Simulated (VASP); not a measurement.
## CuI: single point with revPBE

The system is CuI.

```
CELL_PARAMETERS angstrom
0.00000 3.03150 3.03150
3.03150 0.00000 3.03150
3.03150 3.03150 0.00000
ATOMIC_POSITIONS crystal
I 0.00000 0.00000 0.00000
Cu 0.75000 0.75000 0.75000
```

- Program: VASP 6.6.1
- Task: single point
- Functional: revPBE
- Potentials or basis: VASP PAW PBE potentials, release 64 (I, Cu)
- Cutoff: 520 eV
- k mesh: 8 × 8 × 8
- Occupations: fermi-dirac, width 0.05 eV
- Spin: no spin polarisation

- Pressure: 1.8 GPa
- Band gap on the k mesh: 1.24 eV

Levels at points of the mesh, in eV from the valence-band top:
```csv
k point,band 7,band 8,band 9,band 10,band 11,band 12
"(0.00, 0.00, 0.00)",0.00,0.00,0.00,1.24,4.89,4.89
"(0.50, 0.00, 0.00)",-1.75,-0.70,-0.70,2.22,5.43,5.43
"(0.50, 0.50, 0.00)",-1.74,-1.48,-1.48,2.80,2.96,9.30
```

Wall time 16 s on 1 thread of Intel(R) Xeon(R) Platinum 8488C (Sapphire Rapids) (shared host), peak memory 0.18 GiB.

Caveat: the PAW data sets were made with another functional, which shifts forces and pressure a little; spin-orbit coupling is left out, which moves the levels of the heavy elements.
